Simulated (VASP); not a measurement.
# TiSe2 (P-3m1) in VASP: relaxation of shape and atoms at fixed volume with r2SCAN+D3(BJ)

Aim: the relaxation of shape and atoms at fixed volume of TiSe2 with r2SCAN+D3(BJ).

Everything below comes from runs of VASP 6.6.1. Logs are shortened: lines on timing, memory, paths and dates and some standing lists are left out, and cuts for length are marked.

### 1 The cell of the first run

The structure is trigonal, space group P-3m1 (No. 164). The conventional cell has a = 3.566 Å, b = 3.566 Å, c = 6.172 Å, α = 90.00°, β = 90.00°, γ = 120.00°. Ti (site symmetry -3m) has 6 Se at 2.57 Å within 3.4 Å. Se (site symmetry 3m) has 3 Ti at 2.57 Å within 3.4 Å.

### 2 Relaxation of shape and atoms at fixed volume, r2SCAN+D3(BJ) (22.66 Å³/atom)

File POSCAR:

```
TiSe2
1.0
    3.5663946770      0.0000000000      0.0000000000
   -1.7831973385      3.0885883902      0.0000000000
    0.0000000000      0.0000000000      6.1719793929
Ti Se
1 2
Direct
    0.0000000000      0.0000000000      0.0000000000
    0.3333333333      0.6666666667      0.2480963243
    0.6666666667      0.3333333333      0.7519036757
```

File INCAR.step1:

```
PREC     = Accurate       # precision mode
ENCUT    = 550            # plane-wave cutoff, eV
ISMEAR   = 0              # smearing method
SIGMA    = 0.05           # smearing width, eV
LREAL    = F              # projectors in reciprocal space
LASPH    = T              # aspherical terms in the spheres
NELM     = 120            # most SCF steps
GGA      = PE             # functional
ALGO     = Normal         # electronic algorithm
EDIFF    = 1E-5           # SCF threshold, eV
LWAVE    = T              # write WAVECAR
LCHARG   = F              # write CHGCAR
GGA_COMPAT= F            
IBRION   = 2              # ionic algorithm
ISIF     = 3              # what is computed and relaxed
EDIFFG   = -0.005         # ionic threshold
NELMIN   = 4            
NSW      = 100            # ionic steps
```

File INCAR.step2:

```
PREC     = Accurate       # precision mode
ENCUT    = 550            # plane-wave cutoff, eV
EDIFF    = 1E-7           # SCF threshold, eV
ISMEAR   = 0              # smearing method
SIGMA    = 0.05           # smearing width, eV
LREAL    = F              # projectors in reciprocal space
LASPH    = T              # aspherical terms in the spheres
NELM     = 120            # most SCF steps
ALGO     = Normal         # electronic algorithm
ISIF     = 4              # what is computed and relaxed
LWAVE    = F              # write WAVECAR
LCHARG   = F              # write CHGCAR
METAGGA  = R2SCAN         # meta-GGA
LMIXTAU  = T            
IVDW     = 12             # dispersion correction
VDW_S6   = 1.0          
VDW_S8   = 0.78981345   
VDW_A1   = 0.49484001   
VDW_A2   = 5.73083694   
IBRION   = 2              # ionic algorithm
NSW      = 60             # ionic steps
EDIFFG   = -0.01          # ionic threshold
ISTART   = 1            
GGA_COMPAT= F            
NELMIN   = 4
```

File KPOINTS:

```
regular mesh
0
Gamma
  12 12 6
```

Potentials or basis: VASP PAW PBE potentials, release 64 (Ti_sv, Se).

Started as:

```
> cat potpaw_PBE.64/Ti_sv/POTCAR potpaw_PBE.64/Se/POTCAR > POTCAR
> cp INCAR.step1 INCAR
> mpirun -np 1 vasp_std > vasp.out
> cp INCAR.step2 INCAR
> mpirun -np 1 vasp_std > vasp.out
```

OUTCAR:

```text
PREC = Accurate
   ENCUT = 550
   EDIFF = 1E-7
   ISMEAR = 0
   LREAL = F
   LASPH = T
   NELM = 120
   ISIF = 4
   METAGGA = R2SCAN
   IVDW = 12
   IBRION = 2
   NSW = 60
   EDIFFG = -0.01
   ISTART = 1
   NELMIN = 4
 IVDW          = 12

 ion  position               nearest neighbor table
   1  0.000  0.000  0.000-   2 2.57   3 2.57   2 2.57   3 2.57   3 2.57   2 2.57
   2  0.333  0.667  0.248-   1 2.57   1 2.57   1 2.57
   3  0.667  0.333  0.752-   1 2.57   1 2.57   1 2.57

  LATTYP: Found a hexagonal cell.
 ALAT       =     3.5663946770
 C/A-ratio  =     1.7305934850

  Lattice vectors:

 A1 = (   3.5663946770,   0.0000000000,   0.0000000000)
 A2 = (  -1.7831973385,   3.0885883902,   0.0000000000)
 A3 = (   0.0000000000,   0.0000000000,   6.1719793929)

Analysis of symmetry for initial positions (statically):
=====================================================================
 Subroutine PRICEL returns:
 Original cell was already a primitive cell.

 Routine SETGRP: Setting up the symmetry group for a
 hexagonal supercell.

 Subroutine GETGRP returns: Found 12 space group operations
 (whereof 12 operations were pure point group operations)
 out of a pool of 24 trial point group operations.

The static configuration has the point symmetry D_3d.

Analysis of symmetry for dynamics (positions and initial velocities):
=====================================================================
 Subroutine PRICEL returns:
 Original cell was already a primitive cell.

 Routine SETGRP: Setting up the symmetry group for a
 hexagonal supercell.

 Subroutine GETGRP returns: Found 12 space group operations
 (whereof 12 operations were pure point group operations)
 out of a pool of 24 trial point group operations.

The dynamic configuration has the point symmetry D_3d.

 Subroutine INISYM returns: Found 12 space group operations
 (whereof 12 operations are pure point group operations),
 and found     1 'primitive' translations

----------------------------------------------------------------------------------------

                                     Primitive cell

  volume of cell :      67.9851

  direct lattice vectors                    reciprocal lattice vectors
     3.566394677  0.000000000  0.000000000     0.280395214  0.161886252  0.000000000
    -1.783197338  3.088588390  0.000000000     0.000000000  0.323772505  0.000000000
     0.000000000  0.000000000  6.171979393     0.000000000  0.000000000  0.162022576

  length of vectors
     3.566394677  3.566394677  6.171979393     0.323772505  0.323772505  0.162022576

  position of ions in fractional coordinates (direct lattice)
     0.000000000  0.000000000  0.000000000
     0.333333333  0.666666667  0.248096324
     0.666666667  0.333333333  0.751903676

  ion indices of the primitive-cell ions
   primitive index   ion index
                 1           1
                 2           2
                 3           3

----------------------------------------------------------------------------------------

 KPOINTS: regular mesh

Automatic generation of k-mesh.
 Grid dimensions read from file:
 generate k-points for:   12   12    6

 Generating k-lattice:

  Cartesian coordinates                     Fractional coordinates (reciprocal lattice)
     0.023366268  0.013490521  0.000000000     0.083333333 -0.000000000  0.000000000
     0.000000000  0.026981042  0.000000000     0.000000000  0.083333333  0.000000000
     0.000000000  0.000000000  0.027003763     0.000000000  0.000000000  0.166666667

  Length of vectors
     0.026981042  0.026981042  0.027003763

  Shift w.r.t. Gamma in fractional coordinates (k-lattice)
     0.000000000  0.000000000  0.000000000

 Subroutine IBZKPT returns following result:
 ===========================================

 Found    100 irreducible k-points:

 Following reciprocal coordinates:
            Coordinates               Weight
  0.000000  0.000000  0.000000      1.000000
  0.083333  0.000000  0.000000      6.000000
  0.166667  0.000000  0.000000      6.000000
  0.250000  0.000000  0.000000      6.000000
  0.333333 -0.000000  0.000000      6.000000
  0.416667  0.000000  0.000000      6.000000
[... 16 lines left out ...]
  0.166667  0.000000  0.166667      6.000000
  0.000000  0.166667  0.166667      6.000000
 [... further k-points ...]
   k-points           NKPTS =    100   k-points in BZ     NKDIM =    100   number of bands    NBANDS=     16
   number of dos      NEDOS =    301   number of ions     NIONS =      3
   total plane-waves  NPLWV =  37632
   dimension x,y,z NGX =    28 NGY =   28 NGZ =   48
   dimension x,y,z NGXF=    56 NGYF=   56 NGZF=   96
   ions per type =               1   2
   NGX,Y,Z   is equivalent  to a cutoff of  13.05, 13.05, 12.93 a.u.
   NGXF,Y,Z  is equivalent  to a cutoff of  26.10, 26.10, 25.86 a.u.
 SYSTEM =  unknown system
   PREC   = accura    normal or accurate (medium, high low for compatibility)
   ISTART =      1    job   : 0-new  1-cont  2-samecut
   ICHARG =      0    charge: 1-file 2-atom 10-const
   ISPIN  =      1    spin polarized calculation?
   LNONCOLLINEAR =      F non collinear calculations
   LSORBIT =      F    spin-orbit coupling
   LASPH  =      T    aspherical Exc in radial PAW
   ENCUT  =  550.0 eV  40.42 Ry    6.36 a.u.   6.82  6.82 11.80*2*pi/ulx,y,z
   NELM   =    120;   NELMIN=  4; NELMDL=  0     # of ELM steps
   EDIFF  = 0.1E-06   stopping-criterion for ELM
   LREAL  =      F    real-space projection
   EDIFFG = -.1E-01   stopping-criterion for IOM
   NSW    =     60    number of steps for IOM
   IBRION =      2    ionic relax: 0-MD 1-quasi-New 2-CG
   NFREE  =      1    steps in history (QN), initial steepest desc. (CG)
   ISIF   =      4    stress and relaxation
   ISYM   =      2    0-nonsym 1-usesym 2-fastsym
   POTIM  = 0.5000    time-step for ionic-motion
   TEBEG  =    0.0;   TEEND  =   0.0 temperature during run
   PSTRESS=    0.0 pullay stress
   NELECT =      24.0000    total number of electrons
   NUPDOWN=      -1.0000    fix difference up-down
   EMIN   =  10.00;   EMAX   =-10.00  energy-range for DOS
   EFERMI =   0.00;   METHOD = LEGACY
   ISMEAR =     0;   SIGMA  =   0.05  broadening in eV -4-tet -1-fermi 0-gaus
   EFERMI_NEDOS =   21; number of points for ismear=-14 and -15
   IALGO  =     38    algorithm
   IMIX   =      4    mixing-type and parameters
     AMIX     =   0.40;   BMIX     =  1.00
     AMIX_MAG =   1.60;   BMIX_MAG =  1.00
  volume/ion in A,a.u.               =      22.66       152.93
  Fermi-wavevector in a.u.,A,eV,Ry     =   1.157019  2.186449 18.214034  1.338694
  Thomas-Fermi vector in A             =   2.293634
   LORBIT       =      0    0 simple, 1 ext, 2 COOP (PROOUT), +10 PAW based schemes
   METAGGA = R2SCAN    functional components
   LHFCALC =     F    Hartree Fock is set to
   AEXX    =    0.0000 exact exchange contribution
   IVDW    =    12    specifies the selected vdW correction
   LEPSILON=     F    determine dielectric tensor
   LRPA    =     F    only Hartree local field effects (RPA)
 conjugate gradient relaxation of ions
 non-spin polarized calculation
 Gauss-broadening in eV      SIGMA  =   0.05
  energy-cutoff  :      550.00
  volume of cell :       67.99
 maximum number of plane-waves:      2036
   NGX = 13   NGY = 13   NGZ = 23

--------------------------------------- Ionic step        1  -------------------------------------------

 number of electron      23.9999997 magnetization

 Free energy of the ion-electron system (eV)
  ---------------------------------------------------
  ext. energy  EPLUGINS =         0.00000000
  ---------------------------------------------------
  free energy    TOTEN  =       -45.48795171 eV

  energy without entropy =      -45.48733529  energy(sigma->0) =      -45.48764350

------------------------ aborting loop because EDIFF is reached ----------------------------------------

 Edisp (eV)   -0.57182

 E8    (eV) :    -0.1928

  FORCE on cell =-STRESS in cart. coord.  units (eV):
  Direction    XX          YY          ZZ          XY          YZ          ZX
  --------------------------------------------------------------------------------------
  -------------------------------------------------------------------------------------
  Total      -0.83677    -0.83677    -0.86707     0.00000    -0.00000     0.00000
  in kB     -19.71978   -19.71978   -20.43384     0.00000    -0.00000     0.00000
  external pressure =      -19.96 kB  Pullay stress =        0.00 kB
[... 145 lines left out ...]
  energy  without entropy=      -46.0626665016  energy(sigma->0) =      -46.06297761

--------------------------------------- Ionic step        5  -------------------------------------------

 number of electron      23.9999996 magnetization

 Free energy of the ion-electron system (eV)
  ---------------------------------------------------
  ext. energy  EPLUGINS =         0.00000000
  ---------------------------------------------------
  free energy    TOTEN  =       -45.49210447 eV

  energy without entropy =      -45.49149314  energy(sigma->0) =      -45.49179881

 E-fermi :   4.2824     XC(G=0): -10.2271

 val. band max:        4.2736397463   @ k =   0.0000   0.4167   0.3333
 cond. band min:       4.2863510776   @ k =   0.4167   0.0000   0.5000
 fundamental gap:      0.0127113313
 Fermi energy:         4.2823823417

 k-point     1 :       0.0000    0.0000    0.0000
  band No.  band energies     occupation
      1     -55.9780      2.00000
      2     -31.1512      2.00000
      3     -31.1394      2.00000
      4     -31.1394      2.00000
      5     -10.2262      2.00000
      6      -8.8850      2.00000
[... 8 lines left out ...]
     15       5.0452      0.00000
     16       7.6499      0.00000
[... 420 lines left out ...]
  band No.  band energies     occupation
      1     -55.9762      2.00000
      2     -31.1609      2.00000
      3     -31.1464      2.00000
      4     -31.1442      2.00000
      5      -9.8885      2.00000
      6      -8.8533      2.00000
[... 8 lines left out ...]
     15       5.7509      0.00000
     16       7.0155      0.00000

 [... further k-points ...]

------------------------ aborting loop because EDIFF is reached ----------------------------------------

 Edisp (eV)   -0.57150

 E8    (eV) :    -0.1926

  FORCE on cell =-STRESS in cart. coord.  units (eV):
  Direction    XX          YY          ZZ          XY          YZ          ZX
  --------------------------------------------------------------------------------------
  -------------------------------------------------------------------------------------
  Total      -0.43776    -0.43776    -0.42164    -0.00000    -0.00000     0.00000
  in kB     -10.31649   -10.31649    -9.93665    -0.00000    -0.00000     0.00000
  external pressure =      -10.19 kB  Pullay stress =        0.00 kB
[... 18 lines left out ...]
  FREE ENERGIE OF THE ION-ELECTRON SYSTEM (eV)
  ---------------------------------------------------
  free  energy   TOTEN  =       -46.0636012100 eV

  energy  without entropy=      -46.0629898773  energy(sigma->0) =      -46.06329554

 reached required accuracy - stopping structural energy minimisation
```

Wall time 23 min (1 thread of Intel Xeon 6975P-C (Granite Rapids), shared host); peak memory 0.31 GiB.

Results:

```yaml
Free_energy: -46.0636 eV
Energy_gained_by_relaxing: 1.3 meV/atom
Ionic_steps: 5
Pressure_after_relaxing: -1.0 GPa
Largest_force_after_relaxing: 0.004 eV/Å
Band_gap_on_the_k_mesh: zero (bands 12 and 13 overlap by 0.30 eV)
Dispersion_energy_per_atom: -0.191 eV
```

Forces on the atoms (eV/Å):
```
Ti   0.000  0.000  0.000
Se   0.000  0.000 -0.004
Se   0.000  0.000  0.004
```

Step by step:
```tsv
step	energy change (eV)	largest force (eV/Å)	pressure (GPa)	volume (Å³)
1	0.0000	0.1883	-2.00	67.99
2	-0.0024	0.0794	-1.56	67.99
3	-0.0029	0.0086	-1.27	67.99
4	-0.0035	0.0064	-1.16	67.99
5	-0.0038	0.0045	-1.02	67.99
```

Final structure:
```
Ti Se
1.0
     3.55594    0.00000    0.00000
    -1.77797    3.07954    0.00000
     0.00000    0.00000    6.20832
Ti Se
1 2
Direct
  0.00000 0.00000 0.00000
  0.33333 0.66667 0.24489
  0.66667 0.33333 0.75511
```

Caveat: the PAW data sets were made with another functional, which shifts forces and pressure a little.
